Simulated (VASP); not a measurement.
# AlAg (P1) in VASP: a series of runs

Runs on AlAg. Level: LDA. Tasks: single point.

Everything below comes from runs of VASP 6.6.1. Logs are shortened: lines on timing, memory, paths and dates and some standing lists are left out, and cuts for length are marked.

## 1. The cell of the first run

The typed cell holds 2 atoms: a = 2.926 Å, b = 2.926 Å, c = 4.428 Å, α = 90.00°, β = 90.00°, γ = 120.00°.

## 2. Single point, LDA

INCAR

```
SYSTEM = AlAg
PREC     = Accurate       ! precision mode
ENCUT    = 520            ! plane-wave cutoff, eV
EDIFF    = 1E-6           ! SCF threshold, eV
ISMEAR   = -1             ! smearing method
SIGMA    = 0.1            ! smearing width, eV
LREAL    = .False.        ! projectors in reciprocal space
LASPH    = .True.         ! aspherical terms in the spheres
NELM     = 80             ! most SCF steps
ALGO     = Normal         ! electronic algorithm
ISIF     = 2              ! what is computed and relaxed
LWAVE    = .False.        ! write WAVECAR
LCHARG   = .False.        ! write CHGCAR
NBANDS   = 14             ! bands
```

KPOINTS

```
Automatic mesh
0
Gamma
  7 7 4
  0 0 0
```

POSCAR

```
AlAg
1.0
    2.9263865500      0.0000000000      0.0000000000
   -1.4631932800      2.5343251000      0.0000000000
    0.0000000000      0.0000000000      4.4276044300
Al Ag
1 1
Direct
   -0.0004030247     -0.0362217622      0.5087852350
    0.6665686681      0.2926207076      0.0049222246
```

Potentials or basis: VASP PAW LDA potentials, release 64 (Al, Ag).

Run with:

```bash
cat potpaw_LDA.64/Al/POTCAR potpaw_LDA.64/Ag/POTCAR > POTCAR
mpirun -np 1 vasp_std > vasp.out
```

OUTCAR:

```text
SYSTEM = AlAg
   PREC = Accurate
   ENCUT = 520
   EDIFF = 1E-6
   ISMEAR = -1
   LREAL = .False.
   LASPH = .True.
   NELM = 80
   ISIF = 2

 ion  position               nearest neighbor table
   1  1.000  0.964  0.509-   2 2.76   2 2.77   2 2.78   2 2.79   2 2.80   2 2.81
   2  0.667  0.293  0.005-   1 2.76   1 2.77   1 2.78   1 2.79   1 2.80   1 2.81

  LATTYP: Found a hexagonal cell.
 ALAT       =     2.9263865500
 C/A-ratio  =     1.5129937055

  Lattice vectors:

 A1 = (   2.9263865500,   0.0000000000,   0.0000000000)
 A2 = (  -1.4631932800,   2.5343251000,   0.0000000000)
 A3 = (   0.0000000000,   0.0000000000,   4.4276044300)

Analysis of symmetry for initial positions (statically):
=====================================================================
 Subroutine PRICEL returns:
 Original cell was already a primitive cell.

 Routine SETGRP: Setting up the symmetry group for a
 hexagonal supercell.

 Subroutine GETGRP returns: Found  1 space group operations
 (whereof  1 operations were pure point group operations)
 out of a pool of 24 trial point group operations.

The static configuration has the point symmetry C_1 .

Analysis of symmetry for dynamics (positions and initial velocities):
=====================================================================
 Subroutine PRICEL returns:
 Original cell was already a primitive cell.

 Routine SETGRP: Setting up the symmetry group for a
 hexagonal supercell.

 Subroutine GETGRP returns: Found  1 space group operations
 (whereof  1 operations were pure point group operations)
 out of a pool of 24 trial point group operations.

The dynamic configuration has the point symmetry C_1 .

 Subroutine INISYM returns: Found  1 space group operations
 (whereof  1 operations are pure point group operations),
 and found     1 'primitive' translations

----------------------------------------------------------------------------------------

                                     Primitive cell

  volume of cell :      32.8370

  direct lattice vectors                    reciprocal lattice vectors
     2.926386550  0.000000000  0.000000000     0.341718356  0.197291185  0.000000000
    -1.463193280  2.534325100  0.000000000     0.000000000  0.394582368  0.000000000
     0.000000000  0.000000000  4.427604430     0.000000000  0.000000000  0.225855768

  length of vectors
     2.926386550  2.926386558  4.427604430     0.394582369  0.394582368  0.225855768

  position of ions in fractional coordinates (direct lattice)
     0.999596975  0.963778238  0.508785235
     0.666568668  0.292620708  0.004922225

  ion indices of the primitive-cell ions
   primitive index   ion index
                 1           1
[... 86 lines left out ...]
   EMIN   =  10.00;   EMAX   =-10.00  energy-range for DOS
   EFERMI =   0.00;   METHOD = LEGACY
   ISMEAR =    -1;   SIGMA  =   0.10  broadening in eV -4-tet -1-fermi 0-gaus
   EFERMI_NEDOS =   21; number of points for ismear=-14 and -15
   IALGO  =     38    algorithm
   IMIX   =      4    mixing-type and parameters
     AMIX     =   0.40;   BMIX     =  1.00
     AMIX_MAG =   1.60;   BMIX_MAG =  1.00
  volume/ion in A,a.u.               =      16.42       110.80
  Fermi-wavevector in a.u.,A,eV,Ry     =   1.232149  2.328424 20.656245  1.518191
  Thomas-Fermi vector in A             =   2.366931
   LORBIT       =      0    0 simple, 1 ext, 2 COOP (PROOUT), +10 PAW based schemes
   GGA     = CA    functional components
   LHFCALC =     F    Hartree Fock is set to
   AEXX    =    0.0000 exact exchange contribution
   IVDW    =     0    specifies the selected vdW correction
   LEPSILON=     F    determine dielectric tensor
   LRPA    =     F    only Hartree local field effects (RPA)
 non-spin polarized calculation
  energy-cutoff  :      520.00
  volume of cell :       32.84
 maximum number of plane-waves:       910
 NGX is ok and might be reduce to    24
   NGX = 11   NGY = 11   NGZ = 17

 number of electron      14.0000001 magnetization

 Free energy of the ion-electron system (eV)
  ---------------------------------------------------
  ext. energy  EPLUGINS =         0.00000000
  ---------------------------------------------------
  free energy    TOTEN  =        -8.08547154 eV

  energy without entropy =       -8.06569758  energy(sigma->0) =       -8.07558456

 E-fermi :   8.8462     XC(G=0): -11.5896

 val. band max:        8.7014648514   @ k =  -0.4286   0.4286   0.5000
 cond. band min:       8.9369829593   @ k =   0.0000   0.2857   0.0000
 fundamental gap:      0.2355181079
 Fermi energy:         8.8461856688

 k-point     1 :       0.0000    0.0000    0.0000
  band No.  band energies     occupation
      1      -1.5805      2.00000
      2       1.8915      2.00000
      3       3.1776      2.00000
      4       3.1789      2.00000
      5       3.9538      2.00000
      6       3.9613      2.00000
      7       6.0677      2.00000
      8       9.0250      0.28659
      9      19.6556      0.00000
     10      19.6803      0.00000
     11      20.5998      0.00000
     12      20.6185      0.00000
     13      21.4299      0.00000
     14      24.6808      0.00000
[... 377 lines left out ...]
      1       2.4947      2.00000
      2       2.5325      2.00000
      3       2.7018      2.00000
      4       3.0527      2.00000
      5       3.1823      2.00000
      6       6.0571      2.00000
      7       8.4750      1.95231
      8       8.6525      1.74791
      9      12.7247      0.00000
     10      13.9111      0.00000
     11      15.5299      0.00000
     12      17.4522      0.00000
     13      17.4937      0.00000
     14      17.8393      0.00000

 [... further k-points ...]

------------------------ aborting loop because EDIFF is reached ----------------------------------------

  FORCE on cell =-STRESS in cart. coord.  units (eV):
  Direction    XX          YY          ZZ          XY          YZ          ZX
  --------------------------------------------------------------------------------------
  -------------------------------------------------------------------------------------
  Total       -0.6528101     -0.6539552     -1.5158650     -0.0004038      0.0017975     -0.0012166
  in kB      -31.8518457    -31.9077195    -73.9619361     -0.0197041      0.0877029     -0.0593592
  external PRESSURE =     -45.9071671 kB  Pullay stress =       0.0000000 kB

 VOLUME and BASIS-vectors are now :
 -----------------------------------------------------------------------------
  energy-cutoff  :      520.00
  volume of cell :       32.84
      direct lattice vectors                 reciprocal lattice vectors
     2.926386550  0.000000000  0.000000000     0.341718356  0.197291185  0.000000000
    -1.463193280  2.534325100  0.000000000     0.000000000  0.394582368  0.000000000
     0.000000000  0.000000000  4.427604430     0.000000000  0.000000000  0.225855768

 POSITION                                       TOTAL-FORCE (eV/Angst)
 -----------------------------------------------------------------------------------
      1.51501      2.44253      2.25270         0.009009     -0.013307     -0.077512
      1.52248      0.74160      0.02179        -0.009009      0.013307      0.077512
 -----------------------------------------------------------------------------------
    total drift:                                0.000003     -0.000003     -0.000004

  FREE ENERGIE OF THE ION-ELECTRON SYSTEM (eV)
  ---------------------------------------------------
  free  energy   TOTEN  =        -8.0854715413 eV

  energy  without entropy=       -8.0656975834  energy(sigma->0) =       -8.07558456
```

stdout:

```text
POSCAR found type information on POSCAR AlAg
 POSCAR found :  2 types and       2 ions
 scaLAPACK will be used
 LDA part: xc-table for (Slater(with rela. corr.)+CA(PZ))
 , standard interpolation
 POSCAR, INCAR and KPOINTS ok, starting setup
 FFT: planning ... GRIDC
 FFT: planning ... GRID_SOFT
 FFT: planning ... GRID
 WAVECAR not read
 entering main loop
```

Wall time 47 s (1 thread of Intel Xeon 8259CL, shared host); peak memory 0.17 GiB.

Results:

```
Free energy            : -8.0855 eV
Pressure               : -4.6 GPa
Largest force          : 0.079 eV/Å
Band gap on the k mesh : zero (band 7 reaches 9.41 eV, above the bottom of band 8 at 8.22 eV)
```

Forces in eV/Å, atoms in the order of the input:
```
Al   0.009 -0.013 -0.078
Ag  -0.009  0.013  0.078
```

## 3. Single point, LDA

INCAR

```
PREC = Accurate
ENCUT = 520
EDIFF = 1E-6
ISMEAR = -1
SIGMA = 0.1
LREAL = False
LASPH = True
NELM = 100
ALGO = Normal
ISIF = 2
LWAVE = False
LCHARG = False
NBANDS = 14
```

KPOINTS

```
regular mesh
0
Gamma
  7 7 4
```

POSCAR

```
AlAg
1.0
    2.9263865500      0.0000000000      0.0000000000
   -1.4631932800      2.5343251000      0.0000000000
    0.0000000000      0.0000000000      4.4276044300
Al Ag
1 1
Direct
    0.0007331743     -0.0381529760      0.5075447322
    0.6654323034      0.2945522222      0.0061671617
```

Potentials or basis: VASP PAW LDA potentials, release 64 (Al, Ag).

Run with:

```bash
cat potpaw_LDA.64/Al/POTCAR potpaw_LDA.64/Ag/POTCAR > POTCAR
mpirun -np 1 vasp_std > vasp.out
```

OUTCAR:

```text
PREC = Accurate
   ENCUT = 520
   EDIFF = 1E-6
   ISMEAR = -1
   LREAL = False
   LASPH = True
   NELM = 100
   ISIF = 2

 ion  position               nearest neighbor table
   1  0.001  0.962  0.508-   2 2.78   2 2.78   2 2.78   2 2.79   2 2.79   2 2.79
   2  0.665  0.295  0.006-   1 2.78   1 2.78   1 2.78   1 2.79   1 2.79   1 2.79

  LATTYP: Found a hexagonal cell.
 ALAT       =     2.9263865500
 C/A-ratio  =     1.5129937055

  Lattice vectors:

 A1 = (   2.9263865500,   0.0000000000,   0.0000000000)
 A2 = (  -1.4631932800,   2.5343251000,   0.0000000000)
 A3 = (   0.0000000000,   0.0000000000,   4.4276044300)

Analysis of symmetry for initial positions (statically):
=====================================================================
 Subroutine PRICEL returns:
 Original cell was already a primitive cell.

 Routine SETGRP: Setting up the symmetry group for a
 hexagonal supercell.

 Subroutine GETGRP returns: Found  1 space group operations
 (whereof  1 operations were pure point group operations)
 out of a pool of 24 trial point group operations.

The static configuration has the point symmetry C_1 .

Analysis of symmetry for dynamics (positions and initial velocities):
=====================================================================
 Subroutine PRICEL returns:
 Original cell was already a primitive cell.

 Routine SETGRP: Setting up the symmetry group for a
 hexagonal supercell.

 Subroutine GETGRP returns: Found  1 space group operations
 (whereof  1 operations were pure point group operations)
 out of a pool of 24 trial point group operations.

The dynamic configuration has the point symmetry C_1 .

 Subroutine INISYM returns: Found  1 space group operations
 (whereof  1 operations are pure point group operations),
 and found     1 'primitive' translations

----------------------------------------------------------------------------------------

                                     Primitive cell
[... 119 lines left out ...]
   IVDW    =     0    specifies the selected vdW correction
   LEPSILON=     F    determine dielectric tensor
   LRPA    =     F    only Hartree local field effects (RPA)
 non-spin polarized calculation
  energy-cutoff  :      520.00
  volume of cell :       32.84
 maximum number of plane-waves:       910
 NGX is ok and might be reduce to    24
   NGX = 11   NGY = 11   NGZ = 17

 number of electron      14.0000000 magnetization

 Free energy of the ion-electron system (eV)
  ---------------------------------------------------
  ext. energy  EPLUGINS =         0.00000000
  ---------------------------------------------------
  free energy    TOTEN  =        -8.08614367 eV

  energy without entropy =       -8.06637538  energy(sigma->0) =       -8.07625953

 E-fermi :   8.8461     XC(G=0): -11.5897

 val. band max:        8.6973918352   @ k =   0.4286   0.0000   0.5000
 cond. band min:       8.9405512755   @ k =  -0.2857   0.2857   0.0000
 fundamental gap:      0.2431594402
 Fermi energy:         8.8461152068

 k-point     1 :       0.0000    0.0000    0.0000
  band No.  band energies     occupation
      1      -1.5803      2.00000
      2       1.8921      2.00000
      3       3.1785      2.00000
      4       3.1791      2.00000
      5       3.9568      2.00000
      6       3.9596      2.00000
      7       6.0671      2.00000
      8       9.0253      0.28571
      9      19.6632      0.00000
     10      19.6724      0.00000
     11      20.6064      0.00000
     12      20.6134      0.00000
     13      21.4290      0.00000
     14      24.6821      0.00000
[... 377 lines left out ...]
      1       2.5034      2.00000
      2       2.5270      2.00000
      3       2.7025      2.00000
      4       3.0509      2.00000
      5       3.1826      2.00000
      6       6.0574      2.00000
      7       8.4755      1.95203
      8       8.6524      1.74811
      9      12.7202      0.00000
     10      13.9114      0.00000
     11      15.5345      0.00000
     12      17.4580      0.00000
     13      17.4886      0.00000
     14      17.8370      0.00000

 [... further k-points ...]

------------------------ aborting loop because EDIFF is reached ----------------------------------------

  FORCE on cell =-STRESS in cart. coord.  units (eV):
  Direction    XX          YY          ZZ          XY          YZ          ZX
  --------------------------------------------------------------------------------------
  -------------------------------------------------------------------------------------
  Total       -0.6552072     -0.6553727     -1.5198984      0.0002403      0.0000978      0.0002656
  in kB      -31.9688051    -31.9768830    -74.1587346      0.0117224      0.0047708      0.0129607
  external PRESSURE =     -46.0348076 kB  Pullay stress =       0.0000000 kB

 VOLUME and BASIS-vectors are now :
 -----------------------------------------------------------------------------
  energy-cutoff  :      520.00
  volume of cell :       32.84
      direct lattice vectors                 reciprocal lattice vectors
     2.926386550  0.000000000  0.000000000     0.341718356  0.197291185  0.000000000
    -1.463193280  2.534325100  0.000000000     0.000000000  0.394582368  0.000000000
     0.000000000  0.000000000  4.427604430     0.000000000  0.000000000  0.225855768

 POSITION                                       TOTAL-FORCE (eV/Angst)
 -----------------------------------------------------------------------------------
     -1.40522      2.43763      2.24721        -0.005732     -0.001880     -0.027619
      1.51633      0.74649      0.02731         0.005732      0.001880      0.027619
 -----------------------------------------------------------------------------------
    total drift:                                0.000045     -0.000031     -0.000007

  FREE ENERGIE OF THE ION-ELECTRON SYSTEM (eV)
  ---------------------------------------------------
  free  energy   TOTEN  =        -8.0861436687 eV

  energy  without entropy=       -8.0663753845  energy(sigma->0) =       -8.07625953
```

Wall time 44 s (1 thread of Intel Xeon 8259CL, shared host); peak memory 0.17 GiB.

What came out:

```yaml
Free_energy: -8.0861 eV
Pressure: -4.6 GPa
Largest_force: 0.028 eV/Å
Band_gap_on_the_k_mesh: zero (band 7 reaches 9.41 eV, above the bottom of band 8 at 8.22 eV)
```

Forces on the atoms (eV/Å):
```
Al  -0.006 -0.002 -0.028
Ag   0.006  0.002  0.028
```

Stress tensor (GPa, compression positive):
```
-3.20  0.00  0.00
 0.00 -3.20  0.00
 0.00  0.00 -7.42
```

## 4. Single point, LDA

INCAR

```
ALGO     = Normal         # electronic algorithm
EDIFF    = 1E-6           # SCF threshold, eV
ENCUT    = 520            # plane-wave cutoff, eV
ISIF     = 2              # what is computed and relaxed
ISMEAR   = -1             # smearing method
LASPH    = True           # aspherical terms in the spheres
LCHARG   = False          # write CHGCAR
LREAL    = False          # projectors in reciprocal space
LWAVE    = False          # write WAVECAR
NBANDS   = 14             # bands
NELM     = 60             # most SCF steps
PREC     = Accurate       # precision mode
SIGMA    = 0.1            # smearing width, eV
```

KPOINTS

```
k-points
0
Gamma
  7 7 4
```

POSCAR

```
AlAg
1.0
    2.9263865500      0.0000000000      0.0000000000
   -1.4631932800      2.5343251000      0.0000000000
    0.0000000000      0.0000000000      4.4276044300
Al Ag
1 1
Direct
    0.0006458507     -0.0381301347      0.5069520519
    0.6655196131      0.2945293850      0.0067606501
```

Run with:

```bash
cat potpaw_LDA.64/Al/POTCAR potpaw_LDA.64/Ag/POTCAR > POTCAR
mpirun -np 1 vasp_std > vasp.out
```

Run time: 44 s. Hardware: 1 thread of Intel Xeon 8259CL, shared host; peak memory 0.17 GiB.

The run converged. Its results:

```yaml
Free_energy: -8.0862 eV
Pressure: -4.6 GPa
Largest_force: 0.007 eV/Å
Band_gap_on_the_k_mesh: zero (band 7 reaches 9.41 eV, above the bottom of band 8 at 8.22 eV)
```

Forces on the atoms (eV/Å):
```
Al  -0.005 -0.002 -0.004
Ag   0.005  0.002  0.004
```

Stress tensor (GPa, compression positive):
```
-3.20  0.00  0.00
 0.00 -3.20  0.00
 0.00  0.00 -7.42
```

Levels at points of the mesh, in eV from the Fermi level:
| k point | band 5 | band 6 | band 7 | band 8 | band 9 | band 10 |
| --- | --- | --- | --- | --- | --- | --- |
| (0.00, 0.00, 0.00) | -4.89 | -4.89 | -2.78 | 0.18 | 10.82 | 10.83 |
| (0.00, 0.00, 0.50) | -5.66 | -4.92 | -4.92 | 6.58 | 9.44 | 11.21 |
